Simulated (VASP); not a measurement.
# LiNbO3 (R-3) in VASP: single point with LDA

Aim: the single point of LiNbO3 with LDA.

Program: VASP 6.6.1. These are calculated values, not measurements. Logs are shortened: lines on timing, memory, paths and dates and some standing lists are left out, and cuts for length are marked.

## Step 1: The cell of the first run

Symmetry: R-3, No. 148, trigonal system. The conventional cell has a = 5.146 Å, b = 5.146 Å, c = 41.219 Å, α = 90.00°, β = 90.00°, γ = 120.00°. Within 2.8 Å of Li (site symmetry 3) lie 6 O at 2.10 to 2.19 Å. Li (site symmetry 3) has 6 O at 2.10 to 2.19 Å within 2.8 Å. Within 2.5 Å of Nb (site symmetry 3) lie 6 O at 1.88 to 2.10 Å. Within 2.5 Å of Nb (site symmetry 3) lie 3 O at 1.88 Å. Within 2.5 Å of O (site symmetry 1) lie 1 Nb at 1.88 Å and 2 Li at 2.10 to 2.19 Å. Within 2.7 Å of O (site symmetry 1) lie 2 Nb at 1.88 to 2.10 Å and 2 Li at 2.10 to 2.19 Å and 3 O at 2.58 to 2.70 Å.

## Step 2: Single point, LDA (the distance across one plane changed)

The input, INCAR:

```
SYSTEM = LiNbO3
PREC     = Accurate       ! precision mode
ENCUT    = 520            ! plane-wave cutoff, eV
EDIFF    = 1E-6           ! SCF threshold, eV
ISMEAR   = 0              ! smearing method
SIGMA    = 0.05           ! smearing width, eV
LREAL    = Auto         
LASPH    = .TRUE.         ! aspherical terms in the spheres
NELM     = 100            ! most SCF steps
ALGO     = Normal         ! electronic algorithm
ISIF     = 2              ! what is computed and relaxed
LWAVE    = .FALSE.        ! write WAVECAR
LCHARG   = .FALSE.        ! write CHGCAR
GGA      = CA             ! functional
ISYM     = 0            
NBANDS   = 84             ! bands
```

The input, KPOINTS:

```
Automatic mesh
0
G
  5 5 3
  0 0 0
```

The input, POSCAR:

```
LiNbO3
1.0
   -5.1456823027      0.0000000000      0.0000000000
   -2.5728411514     -4.4562915940      0.0000000000
   -2.5728411514     -1.4854305313     13.7395853001
Li Nb O
4 4 12
Direct
    0.4073517371      0.4073517371      0.5279447887
    0.8527649367      0.8527649367      0.1917051899
    0.2018218637      0.2018218637      0.1445344090
    0.7564086640      0.7564086640      0.4807740079
    0.4788356955      0.4788356955      0.3134929135
    1.0334224959      1.0334224959      0.6497325124
    0.1303379052      0.1303379052      0.3589862843
    0.5757511049      0.5757511049      0.0227466854
    0.6010040017      0.8646143995      0.0795655771
    0.1555908021      0.4192011999      0.4158051759
    0.2048160218      0.6010040017      0.0795655771
    0.7594028222      0.1555908021      0.4158051759
    0.8646143995      0.2048160218      0.0795655771
    0.4192011999      0.7594028222      0.4158051759
    1.0081695991      0.7445592013      0.5929136207
    0.4535827987      0.1899724009      0.2566740218
    0.4043575790      1.0081695991      0.5929136207
    0.8497707786      0.4535827987      0.2566740218
    0.7445592013      0.4043575790      0.5929136207
    0.1899724009      0.8497707786      0.2566740218
```

Potentials or basis: VASP PAW LDA potentials, release 64 (Li_sv, Nb_sv, O).

Started as:

```sh
> cat potpaw_LDA.64/Li_sv/POTCAR potpaw_LDA.64/Nb_sv/POTCAR potpaw_LDA.64/O/POTCAR > POTCAR
> mpirun -np 1 vasp_std > vasp.out
```

OUTCAR:

```text
SYSTEM = LiNbO3
   PREC = Accurate
   ENCUT = 520
   EDIFF = 1E-6
   ISMEAR = 0
   LREAL = Auto
   LASPH = .TRUE.
   NELM = 100
   ISIF = 2
   GGA = CA
   ISYM = 0

 ion  position               nearest neighbor table
   1  0.407  0.407  0.528-  17 2.10  15 2.10  19 2.10  10 2.19  12 2.19  14 2.19
   2  0.853  0.853  0.192-  20 2.10  16 2.10  18 2.10   9 2.19  11 2.19  13 2.19
   3  0.202  0.202  0.145-  13 2.10   9 2.10  11 2.10  16 2.19  18 2.19  20 2.19
   4  0.756  0.756  0.481-  14 2.10  10 2.10  12 2.10  19 2.19  17 2.19  15 2.19
   5  0.479  0.479  0.313-  18 1.88  20 1.88  16 1.88  10 2.10  12 2.10  14 2.10   7 3.04   7 3.04
                             7 3.04
   6  0.033  0.033  0.650-  17 1.88  19 1.88  15 1.88
   7  0.130  0.130  0.359-  12 1.88  14 1.88  10 1.88  20 2.10  18 2.10  16 2.10   5 3.04   5 3.04
                             5 3.04
   8  0.576  0.576  0.023-  11 1.88  13 1.88   9 1.88
   9  0.601  0.865  0.080-   8 1.88   3 2.10   2 2.19
  10  0.156  0.419  0.416-   7 1.88   4 2.10   5 2.10   1 2.19
  11  0.205  0.601  0.080-   8 1.88   3 2.10   2 2.19
  12  0.759  0.156  0.416-   7 1.88   4 2.10   5 2.10   1 2.19
  13  0.865  0.205  0.080-   8 1.88   3 2.10   2 2.19
  14  0.419  0.759  0.416-   7 1.88   4 2.10   5 2.10   1 2.19
  15  0.008  0.745  0.593-   6 1.88   1 2.10   4 2.19
  16  0.454  0.190  0.257-   5 1.88   2 2.10   7 2.10   3 2.19
  17  0.404  0.008  0.593-   6 1.88   1 2.10   4 2.19
  18  0.850  0.454  0.257-   5 1.88   2 2.10   7 2.10   3 2.19
  19  0.745  0.404  0.593-   6 1.88   1 2.10   4 2.19
  20  0.190  0.850  0.257-   5 1.88   2 2.10   7 2.10   3 2.19

IMPORTANT INFORMATION: All symmetrisations will be switched off!
NOSYMM: (Re-)initialisation of all symmetry stuff for point group C_1.

----------------------------------------------------------------------------------------

                                     Primitive cell

  volume of cell :     315.0578

  direct lattice vectors                    reciprocal lattice vectors
    -5.145682303  0.000000000  0.000000000    -0.194337688  0.112200916 -0.024260800
    -2.572841151 -4.456291594  0.000000000     0.000000000 -0.224401833 -0.024260800
    -2.572841151 -1.485430531 13.739585300     0.000000000  0.000000000  0.072782400

  length of vectors
     5.145682303  5.145682303 14.057105665     0.225709479  0.225709479  0.072782400

  position of ions in fractional coordinates (direct lattice)
     0.407351737  0.407351737  0.527944789
     0.852764937  0.852764937  0.191705190
     0.201821864  0.201821864  0.144534409
     0.756408664  0.756408664  0.480774008
     0.478835696  0.478835696  0.313492913
     0.033422496  0.033422496  0.649732512
[... 12 lines left out ...]
     0.744559201  0.404357579  0.592913621
     0.189972401  0.849770779  0.256674022

  ion indices of the primitive-cell ions
   primitive index   ion index
                 1           1
                 2           2
                 3           3
                 4           4
                 5           5
                 6           6
[... 12 lines left out ...]
                19          19
                20          20

----------------------------------------------------------------------------------------

 KPOINTS: Automatic mesh

Automatic generation of k-mesh.
 Grid dimensions read from file:
 generate k-points for:    5    5    3

 Generating k-lattice:

  Cartesian coordinates                     Fractional coordinates (reciprocal lattice)
    -0.038867538  0.022440183 -0.004852160     0.200000000  0.000000000  0.000000000
     0.000000000 -0.044880367 -0.004852160     0.000000000  0.200000000  0.000000000
     0.000000000  0.000000000  0.024260800     0.000000000  0.000000000  0.333333333

  Length of vectors
     0.045141896  0.045141896  0.024260800

  Shift w.r.t. Gamma in fractional coordinates (k-lattice)
     0.000000000  0.000000000  0.000000000

 -----------------------------------------------------------------------------
|                                                                             |
|           W    W    AA    RRRRR   N    N  II  N    N   GGGG   !!!           |
|           W    W   A  A   R    R  NN   N  II  NN   N  G    G  !!!           |
|           W    W  A    A  R    R  N N  N  II  N N  N  G       !!!           |
|           W WW W  AAAAAA  RRRRR   N  N N  II  N  N N  G  GGG   !            |
|           WW  WW  A    A  R   R   N   NN  II  N   NN  G    G                |
|           W    W  A    A  R    R  N    N  II  N    N   GGGG   !!!           |
|                                                                             |
|     Your reciprocal lattice and k-lattice belong to different lattice       |
|     classes:                                                                |
|                                                                             |
|        The reciprocal lattice is rhombohedral (trigonal),                   |
|        whereas your k-lattice is base-centered monoclinic.                  |
|                                                                             |
|     Results are often still useful ...                                      |
|                                                                             |
 -----------------------------------------------------------------------------

 WARNING: IBZKPT: internal override: KBLOWUP is changed to .FALSE.
      ... skipping the blow-up phase ...

 Subroutine IBZKPT returns following result:
 ===========================================

 Found     38 irreducible k-points:

 Following reciprocal coordinates:
            Coordinates               Weight
  0.000000  0.000000  0.000000      1.000000
  0.200000 -0.000000  0.000000      2.000000
  0.400000 -0.000000 -0.000000      2.000000
  0.000000  0.200000  0.000000      2.000000
  0.200000  0.200000  0.000000      2.000000
  0.400000  0.200000 -0.000000      2.000000
[... 16 lines left out ...]
 -0.200000  0.200000  0.333333      2.000000
  0.000000  0.400000  0.333333      2.000000
 [... further k-points ...]
   k-points           NKPTS =     38   k-points in BZ     NKDIM =     38   number of bands    NBANDS=     84
   number of dos      NEDOS =    301   number of ions     NIONS =     20
   total plane-waves  NPLWV = 172800
   dimension x,y,z NGX =    40 NGY =   40 NGZ =  108
   dimension x,y,z NGXF=    80 NGYF=   80 NGZF=  216
   ions per type =               4   4  12
   NGX,Y,Z   is equivalent  to a cutoff of  12.92, 12.92, 12.77 a.u.
   NGXF,Y,Z  is equivalent  to a cutoff of  25.85, 25.85, 25.55 a.u.
 SYSTEM =  LiNbO3
   PREC   = accura    normal or accurate (medium, high low for compatibility)
   ISTART =      0    job   : 0-new  1-cont  2-samecut
   ICHARG =      2    charge: 1-file 2-atom 10-const
   ISPIN  =      1    spin polarized calculation?
   LNONCOLLINEAR =      F non collinear calculations
   LSORBIT =      F    spin-orbit coupling
   LASPH  =      T    aspherical Exc in radial PAW
   ENCUT  =  520.0 eV  38.22 Ry    6.18 a.u.   9.57  9.57 26.14*2*pi/ulx,y,z
   NELM   =    100;   NELMIN=  2; NELMDL= -5     # of ELM steps
   EDIFF  = 0.1E-05   stopping-criterion for ELM
   LREAL  =      T    real-space projection
   EDIFFG = 0.1E-04   stopping-criterion for IOM
   NSW    =      0    number of steps for IOM
   IBRION =     -1    ionic relax: 0-MD 1-quasi-New 2-CG
   NFREE  =      0    steps in history (QN), initial steepest desc. (CG)
   ISIF   =      2    stress and relaxation
   ISYM   =      0    0-nonsym 1-usesym 2-fastsym
   POTIM  = 0.5000    time-step for ionic-motion
   TEBEG  =    0.0;   TEEND  =   0.0 temperature during run
   PSTRESS=    0.0 pullay stress
   NELECT =     136.0000    total number of electrons
   NUPDOWN=      -1.0000    fix difference up-down
   EMIN   =  10.00;   EMAX   =-10.00  energy-range for DOS
   EFERMI =   0.00;   METHOD = LEGACY
   ISMEAR =     0;   SIGMA  =   0.05  broadening in eV -4-tet -1-fermi 0-gaus
   EFERMI_NEDOS =   21; number of points for ismear=-14 and -15
   IALGO  =     38    algorithm
   IMIX   =      4    mixing-type and parameters
     AMIX     =   0.40;   BMIX     =  1.00
     AMIX_MAG =   1.60;   BMIX_MAG =  1.00
  volume/ion in A,a.u.               =      15.75       106.31
  Fermi-wavevector in a.u.,A,eV,Ry     =   1.237251  2.338065 20.827655  1.530789
  Thomas-Fermi vector in A             =   2.371826
   LORBIT       =      0    0 simple, 1 ext, 2 COOP (PROOUT), +10 PAW based schemes
   GGA     = CA    functional components
   LHFCALC =     F    Hartree Fock is set to
   AEXX    =    0.0000 exact exchange contribution
   IVDW    =     0    specifies the selected vdW correction
   LEPSILON=     F    determine dielectric tensor
   LRPA    =     F    only Hartree local field effects (RPA)
 non-spin polarized calculation
 Gauss-broadening in eV      SIGMA  =   0.05
  energy-cutoff  :      520.00
  volume of cell :      315.06
 maximum number of plane-waves:      8547
 NGX is ok and might be reduce to    40
   NGX = 19   NGY = 19   NGZ = 53

 number of electron     136.0000008 magnetization

 Free energy of the ion-electron system (eV)
  ---------------------------------------------------
  ext. energy  EPLUGINS =         0.00000000
  ---------------------------------------------------
  free energy    TOTEN  =      -163.99844720 eV

  energy without entropy =     -163.99803424  energy(sigma->0) =     -163.99824072

 E-fermi :   0.9829     XC(G=0):  -8.8320

 val. band max:        0.8912026904   @ k =  -0.4000   0.4000   0.0000
 cond. band min:       1.0474963002   @ k =   0.0000   0.0000   0.0000
 fundamental gap:      0.1562936098
 Fermi energy:         0.9828846262

 k-point     1 :       0.0000    0.0000    0.0000
  band No.  band energies     occupation
      1     -53.3505      2.00000
      2     -53.3503      2.00000
      3     -52.7330      2.00000
      4     -52.6305      2.00000
      5     -40.2943      2.00000
      6     -40.2942      2.00000
[... 72 lines left out ...]
     79       5.7528      0.00000
     80       5.7801      0.00000

 k-point     2 :       0.2000   -0.0000    0.0000
  band No.  band energies     occupation
      1     -53.3505      2.00000
      2     -53.3503      2.00000
      3     -52.7245      2.00000
      4     -52.6392      2.00000
      5     -40.2942      2.00000
      6     -40.2941      2.00000
[... 72 lines left out ...]
     79       5.8210      0.00000
     80       5.9434      0.00000
[... 1741 lines left out ...]
     79       5.7365      0.00000
     80       5.8486      0.00000

 k-point    24 :       0.0000    0.4000    0.3333
  band No.  band energies     occupation
      1     -53.3504      2.00000
      2     -53.3502      2.00000
      3     -52.7046      2.00000
      4     -52.6592      2.00000
      5     -40.2941      2.00000
      6     -40.2940      2.00000
[... 72 lines left out ...]
     79       5.6691      0.00000
     80       5.8275      0.00000

 [... further k-points ...]

 [bands above 80 left out]

------------------------ aborting loop because EDIFF is reached ----------------------------------------

  FORCE on cell =-STRESS in cart. coord.  units (eV):
  Direction    XX          YY          ZZ          XY          YZ          ZX
  --------------------------------------------------------------------------------------
  -------------------------------------------------------------------------------------
  Total      -17.0360962    -17.0409051    -10.8499209      0.0017221     -0.0024804     -0.0012847
  in kB      -86.6344197    -86.6588748    -55.1755867      0.0087573     -0.0126138     -0.0065329
  external PRESSURE =     -76.1562937 kB  Pullay stress =       0.0000000 kB

 VOLUME and BASIS-vectors are now :
 -----------------------------------------------------------------------------
  energy-cutoff  :      520.00
  volume of cell :      315.06
      direct lattice vectors                 reciprocal lattice vectors
    -5.145682303  0.000000000  0.000000000    -0.194337688  0.112200916 -0.024260800
    -2.572841151 -4.456291594  0.000000000     0.000000000 -0.224401833 -0.024260800
    -2.572841151 -1.485430531 13.739585300     0.000000000  0.000000000  0.072782400

 POSITION                                       TOTAL-FORCE (eV/Angst)
 -----------------------------------------------------------------------------------
     -4.50247     -2.59950      7.25374         0.000522      0.000361     -0.050961
     -7.07531     -4.08493      2.63395        -0.002197     -0.001099     -0.455312
     -1.92963     -1.11407      1.98584        -0.001479     -0.001078      0.048636
     -7.07531     -4.08493      6.60564        -0.000672     -0.000624      0.456817
     -4.50247     -2.59950      4.30726        -0.000292     -0.000071      0.007854
     -1.92963     -1.11407      8.92706         0.000180     -0.000038     -5.538962
[... 12 lines left out ...]
     -6.39709     -2.68267      8.14639        -0.801707      3.173084      1.724895
     -3.82424     -4.16810      3.52659         0.021281     -0.052061     -0.021516
 -----------------------------------------------------------------------------------
    total drift:                               -0.001406     -0.001111      0.011055

  FREE ENERGIE OF THE ION-ELECTRON SYSTEM (eV)
  ---------------------------------------------------
  free  energy   TOTEN  =      -163.9984472002 eV

  energy  without entropy=     -163.9980342448  energy(sigma->0) =     -163.99824072
```

Run time: 34 min. Hardware: 1 thread of Oxide Virtual Turin-like, shared host; peak memory 0.7 GiB.

What came out:

* Free energy: -163.9984 eV
* Largest force: 5.539 eV/Å
* Band gap on the k mesh: 0.16 eV (least direct gap 0.34 eV)

Forces in eV/Å, atoms in the order of the input:
```
Li   0.001  0.000 -0.051
Li  -0.002 -0.001 -0.455
Li  -0.001 -0.001  0.049
Li  -0.001 -0.001  0.457
Nb   0.000  0.000  0.008
Nb   0.000  0.000 -5.539
Nb   0.000  0.000 -0.008
Nb  -0.001 -0.001  5.537
O    2.348  2.277 -1.727
O   -0.036 -0.046  0.024
O   -3.146  0.889 -1.727
O    0.055 -0.006  0.023
O    0.800 -3.167 -1.727
O   -0.022  0.055  0.022
O   -2.342 -2.280  1.726
O    0.039  0.043 -0.021
O    3.147 -0.892  1.730
O   -0.059  0.009 -0.022
O   -0.802  3.173  1.725
O    0.021 -0.052 -0.022
```

Levels at points of the mesh, in eV from the valence-band top:
| k point | band 64 | band 65 | band 66 | band 67 | band 68 | band 69 | band 70 | band 71 | band 72 | band 73 |
| --- | --- | --- | --- | --- | --- | --- | --- | --- | --- | --- |
| (0.00, 0.00, 0.00) | -0.43 | -0.21 | -0.21 | -0.18 | -0.18 | 0.16 | 1.62 | 3.34 | 3.34 | 3.42 |

Caveat: the cell differs from its parent crystal (the distance across one plane changed); the cutoff is under 1.25 times the usual one of these potentials, so pressure, stress and relaxed cells hold a basis-set (Pulay) error; semilocal functionals underestimate gaps, and a narrow one can read as zero; forces of over 1 eV/Å act on the atoms, so gaps and moduli don't describe the material at rest.
